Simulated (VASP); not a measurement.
# CoRu (P6/mmm) in VASP: single point with PBE

Aim: the single point of CoRu with PBE.

Program: VASP 6.6.1. These are calculated values, not measurements. Logs are shortened: lines on timing, memory, paths and dates and some standing lists are left out, and cuts for length are marked.

### Step 1. The cell of the first run

Symmetry: P6/mmm, No. 191, hexagonal system. The conventional cell has a = 2.583 Å, b = 2.583 Å, c = 4.749 Å, α = 90.00°, β = 90.00°, γ = 120.00°. Within 3.1 Å of Co (site symmetry 6/mmm) lie 2 Ru at 2.37 Å and 6 Co at 2.58 Å. Within 3.1 Å of Ru (site symmetry 6/mmm) lie 2 Co at 2.37 Å and 6 Ru at 2.58 Å.

The cell was generated, and may not be a known phase.

### Step 2. Single point, PBE, collinear spin, ferromagnetic start

File INCAR:

```
PREC = Accurate ; ENCUT = 600
EDIFF = 1E-6 ; ISMEAR = 0
SIGMA = 0.1 ; LREAL = False
LASPH = True ; NELM = 200
ALGO = Normal ; ISIF = 2
LWAVE = False ; LCHARG = False
ISPIN = 2 ; MAGMOM = 3 0
LORBIT = 11 ; LMAXMIX = 4
GGA = PE ; NBANDS = 22
GGA_COMPAT = False
```

File KPOINTS:

```
Automatic mesh
0
Gamma
  6 6 4
```

File POSCAR:

```
CoRu
1.0
    2.5831170143     -0.0000000029      0.0000000000
   -1.2915585046      2.2370449568      0.0000000000
    0.0000000000      0.0000000000      4.7494442630
Co Ru
1 1
Direct
    0.0000000000      0.0000000000      0.5000000000
    0.0000000000      0.0000000000      0.0000000000
```

Potentials or basis: VASP PAW PBE potentials, release 64 (Co, Ru_pv).

Command:

```
$ cat potpaw_PBE.64/Co/POTCAR potpaw_PBE.64/Ru_pv/POTCAR > POTCAR
$ mpirun -np 1 vasp_std > vasp.out
```

OUTCAR:

```text
PREC = Accurate
   ENCUT = 600
   EDIFF = 1E-6
   ISMEAR = 0
   LREAL = False
   LASPH = True
   NELM = 200
   ISIF = 2
   ISPIN = 2
   LORBIT = 11
   GGA = PE

 ion  position               nearest neighbor table
   1  0.000  0.000  0.500-   2 2.37   2 2.37
   2  0.000  0.000  0.000-   1 2.37   1 2.37

  LATTYP: Found a hexagonal cell.
 ALAT       =     2.5831170143
 C/A-ratio  =     1.8386485152

  Lattice vectors:

 A1 = (   2.5831170143,  -0.0000000029,   0.0000000000)
 A2 = (  -1.2915585046,   2.2370449568,   0.0000000000)
 A3 = (   0.0000000000,   0.0000000000,   4.7494442630)

Analysis of symmetry for initial positions (statically):
=====================================================================
 Subroutine PRICEL returns:
 Original cell was already a primitive cell.

 Routine SETGRP: Setting up the symmetry group for a
 hexagonal supercell.

 Subroutine GETGRP returns: Found 24 space group operations
 (whereof 24 operations were pure point group operations)
 out of a pool of 24 trial point group operations.

The static configuration has the point symmetry D_6h.

Analysis of symmetry for dynamics (positions and initial velocities):
=====================================================================
 Subroutine PRICEL returns:
 Original cell was already a primitive cell.

 Routine SETGRP: Setting up the symmetry group for a
 hexagonal supercell.

 Subroutine GETGRP returns: Found 24 space group operations
 (whereof 24 operations were pure point group operations)
 out of a pool of 24 trial point group operations.

The dynamic configuration has the point symmetry D_6h.

Analysis of structural, dynamic, and magnetic symmetry:
=====================================================================
 Subroutine PRICEL returns:
 Original cell was already a primitive cell.

 Routine SETGRP: Setting up the symmetry group for a
 hexagonal supercell.

 Subroutine GETGRP returns: Found 24 space group operations
 (whereof 24 operations were pure point group operations)
 out of a pool of 24 trial point group operations.

The overall configuration has the point symmetry D_6h.

 Subroutine INISYM returns: Found 24 space group operations
 (whereof 24 operations are pure point group operations),
 and found     1 'primitive' translations

----------------------------------------------------------------------------------------

                                     Primitive cell

  volume of cell :      27.4449

  direct lattice vectors                    reciprocal lattice vectors
     2.583117014 -0.000000003  0.000000000     0.387129191  0.223509142  0.000000000
    -1.291558505  2.237044957  0.000000000     0.000000001  0.447018285  0.000000000
     0.000000000  0.000000000  4.749444263     0.000000000  0.000000000  0.210550950

  length of vectors
     2.583117014  2.583117014  4.749444263     0.447018285  0.447018285  0.210550950

  position of ions in fractional coordinates (direct lattice)
     0.000000000  0.000000000  0.500000000
     0.000000000  0.000000000  0.000000000

  ion indices of the primitive-cell ions
   primitive index   ion index
                 1           1
                 2           2

----------------------------------------------------------------------------------------

 KPOINTS: Automatic mesh

Automatic generation of k-mesh.
 Grid dimensions read from file:
 generate k-points for:    6    6    4

 Generating k-lattice:

  Cartesian coordinates                     Fractional coordinates (reciprocal lattice)
     0.064521532  0.037251524  0.000000000     0.166666667  0.000000000  0.000000000
     0.000000000  0.074503048  0.000000000     0.000000000  0.166666667  0.000000000
     0.000000000  0.000000000  0.052637737     0.000000000  0.000000000  0.250000000

  Length of vectors
     0.074503048  0.074503048  0.052637737

  Shift w.r.t. Gamma in fractional coordinates (k-lattice)
     0.000000000  0.000000000  0.000000000

 Subroutine IBZKPT returns following result:
 ===========================================

 Found     21 irreducible k-points:

 Following reciprocal coordinates:
            Coordinates               Weight
  0.000000  0.000000  0.000000      1.000000
  0.166667  0.000000  0.000000      6.000000
  0.333333  0.000000  0.000000      6.000000
  0.500000 -0.000000  0.000000      3.000000
  0.166667  0.166667  0.000000      6.000000
  0.333333  0.166667  0.000000     12.000000
[... 13 lines left out ...]
  0.333333  0.166667  0.500000     12.000000
  0.333333  0.333333  0.500000      2.000000
   k-points           NKPTS =     21   k-points in BZ     NKDIM =     21   number of bands    NBANDS=     22
   number of dos      NEDOS =    301   number of ions     NIONS =      2
   total plane-waves  NPLWV =  23040
   dimension x,y,z NGX =    24 NGY =   24 NGZ =   40
   dimension x,y,z NGXF=    48 NGYF=   48 NGZF=   80
   ions per type =               1   1
   NGX,Y,Z   is equivalent  to a cutoff of  15.45, 15.45, 14.00 a.u.
   NGXF,Y,Z  is equivalent  to a cutoff of  30.89, 30.89, 28.00 a.u.
 SYSTEM =  unknown system
   PREC   = accura    normal or accurate (medium, high low for compatibility)
   ISTART =      0    job   : 0-new  1-cont  2-samecut
   ICHARG =      2    charge: 1-file 2-atom 10-const
   ISPIN  =      2    spin polarized calculation?
   LNONCOLLINEAR =      F non collinear calculations
   LSORBIT =      F    spin-orbit coupling
   LASPH  =      T    aspherical Exc in radial PAW
   ENCUT  =  600.0 eV  44.10 Ry    6.64 a.u.   5.16  5.16  9.49*2*pi/ulx,y,z
   NELM   =    200;   NELMIN=  2; NELMDL= -5     # of ELM steps
   EDIFF  = 0.1E-05   stopping-criterion for ELM
   LREAL  =      F    real-space projection
   EDIFFG = 0.1E-04   stopping-criterion for IOM
   NSW    =      0    number of steps for IOM
   IBRION =     -1    ionic relax: 0-MD 1-quasi-New 2-CG
   NFREE  =      0    steps in history (QN), initial steepest desc. (CG)
   ISIF   =      2    stress and relaxation
   ISYM   =      2    0-nonsym 1-usesym 2-fastsym
   POTIM  = 0.5000    time-step for ionic-motion
   TEBEG  =    0.0;   TEEND  =   0.0 temperature during run
   PSTRESS=    0.0 pullay stress
   NELECT =      23.0000    total number of electrons
   NUPDOWN=      -1.0000    fix difference up-down
   EMIN   =  10.00;   EMAX   =-10.00  energy-range for DOS
   EFERMI =   0.00;   METHOD = LEGACY
   ISMEAR =     0;   SIGMA  =   0.10  broadening in eV -4-tet -1-fermi 0-gaus
   EFERMI_NEDOS =   21; number of points for ismear=-14 and -15
   IALGO  =     38    algorithm
   IMIX   =      4    mixing-type and parameters
     AMIX     =   0.40;   BMIX     =  1.00
     AMIX_MAG =   1.60;   BMIX_MAG =  1.00
  volume/ion in A,a.u.               =      13.72        92.60
  Fermi-wavevector in a.u.,A,eV,Ry     =   1.543465  2.916727 32.412964  2.382286
  Thomas-Fermi vector in A             =   2.649124
   LORBIT       =     11    0 simple, 1 ext, 2 COOP (PROOUT), +10 PAW based schemes
   GGA     = PE    functional components
   LHFCALC =     F    Hartree Fock is set to
   AEXX    =    0.0000 exact exchange contribution
   IVDW    =     0    specifies the selected vdW correction
   LEPSILON=     F    determine dielectric tensor
   LRPA    =     F    only Hartree local field effects (RPA)
 spin polarized calculation
 Gauss-broadening in eV      SIGMA  =   0.10
  energy-cutoff  :      600.00
  volume of cell :       27.44
 maximum number of plane-waves:       928
 NGX is ok and might be reduce to    24

 number of electron      22.9999998 magnetization       1.6115985

 Free energy of the ion-electron system (eV)
  ---------------------------------------------------
  ext. energy  EPLUGINS =         0.00000000
  ---------------------------------------------------
  free energy    TOTEN  =       -14.58648381 eV

  energy without entropy =      -14.56007721  energy(sigma->0) =      -14.57328051

 E-fermi :  10.0383     XC(G=0): -13.0136

 val. band max:       10.0380458954   @ k =   0.3333   0.1667   0.5000
 cond. band min:      10.0649945310   @ k =   0.1667   0.1667   0.2500
 fundamental gap:      0.0269486356
 Fermi energy:        10.0382848546

 spin component 1

 k-point     1 :       0.0000    0.0000    0.0000
  band No.  band energies     occupation
      1     -32.9424      1.00000
      2     -32.3183      1.00000
      3     -32.3183      1.00000
      4       2.2223      1.00000
      5       4.5993      1.00000
      6       6.2960      1.00000
[... 14 lines left out ...]
     21      32.6218      0.00000
     22      33.4973      0.00000
[... 476 lines left out ...]
 k-point    21 :       0.3333    0.3333    0.5000
  band No.  band energies     occupation
      1     -33.1164      1.00000
      2     -33.1164      1.00000
      3     -32.7595      1.00000
      4       6.3964      1.00000
      5       6.3964      1.00000
      6       6.7546      1.00000
[... 14 lines left out ...]
     21      29.2300      0.00000
     22      29.2300      0.00000
 Fermi energy:        10.0382848546

 spin component 2

 k-point     1 :       0.0000    0.0000    0.0000
  band No.  band energies     occupation
      1     -32.7799      1.00000
      2     -32.1363      1.00000
      3     -32.1363      1.00000
      4       2.3164      1.00000
      5       4.7842      1.00000
      6       6.9415      1.00000
[... 14 lines left out ...]
     21      32.8815      0.00000
     22      33.4073      0.00000
[... 477 lines left out ...]
  band No.  band energies     occupation
      1     -32.9327      1.00000
      2     -32.9327      1.00000
      3     -32.5973      1.00000
      4       6.6875      1.00000
      5       6.6875      1.00000
      6       7.3466      1.00000
[... 14 lines left out ...]
     21      29.4487      0.00000
     22      29.4487      0.00000

------------------------ aborting loop because EDIFF is reached ----------------------------------------

  FORCE on cell =-STRESS in cart. coord.  units (eV):
  Direction    XX          YY          ZZ          XY          YZ          ZX
  --------------------------------------------------------------------------------------
  -------------------------------------------------------------------------------------
  Total       -0.0598254     -0.0598254      0.0405554     -0.0000000      0.0000000      0.0000000
  in kB       -3.4924839     -3.4924839      2.3675416     -0.0000000      0.0000000      0.0000000
  external PRESSURE =      -1.5391421 kB  Pullay stress =       0.0000000 kB

 VOLUME and BASIS-vectors are now :
 -----------------------------------------------------------------------------
  energy-cutoff  :      600.00
  volume of cell :       27.44
      direct lattice vectors                 reciprocal lattice vectors
     2.583117014 -0.000000003  0.000000000     0.387129191  0.223509142  0.000000000
    -1.291558505  2.237044957  0.000000000     0.000000001  0.447018285  0.000000000
     0.000000000  0.000000000  4.749444263     0.000000000  0.000000000  0.210550950

 POSITION                                       TOTAL-FORCE (eV/Angst)
 -----------------------------------------------------------------------------------
      0.00000      0.00000      2.37472        -0.000000      0.000000      0.000000
      0.00000      0.00000      0.00000         0.000000      0.000000      0.000000
 -----------------------------------------------------------------------------------
    total drift:                                0.000000     -0.000000     -0.000000

  FREE ENERGIE OF THE ION-ELECTRON SYSTEM (eV)
  ---------------------------------------------------
  free  energy   TOTEN  =       -14.5864838064 eV

  energy  without entropy=      -14.5600772130  energy(sigma->0) =      -14.57328051

 total charge

# of ion       s       p       d       tot
------------------------------------------
    1        0.442   0.386   7.285   8.113
    2        0.415   6.260   6.038  12.713
--------------------------------------------------
tot          0.857   6.646  13.323  20.826

 magnetization (x)

# of ion       s       p       d       tot
------------------------------------------
    1       -0.005  -0.005   1.368   1.358
    2        0.010   0.018   0.211   0.239
--------------------------------------------------
tot          0.005   0.013   1.578   1.597
```

Wall time 35 s (1 thread of Intel Xeon (Emerald Rapids), shared host); peak memory 0.19 GiB.

What came out:

```
Free energy                                           : -14.5865 eV
Pressure                                              : -0.2 GPa
Net moment                                            : 1.61 μB per cell
Site moments                                          : Co +1.36; Ru +0.24 μB
Valence electrons inside the program's atomic spheres : Co 8.11; Ru 12.71
```

Caveat: the k points lie up to 0.47 Å⁻¹ apart; an empty level that is flat over the whole mesh can mark a ghost state of the potentials, or a narrow d or f band.
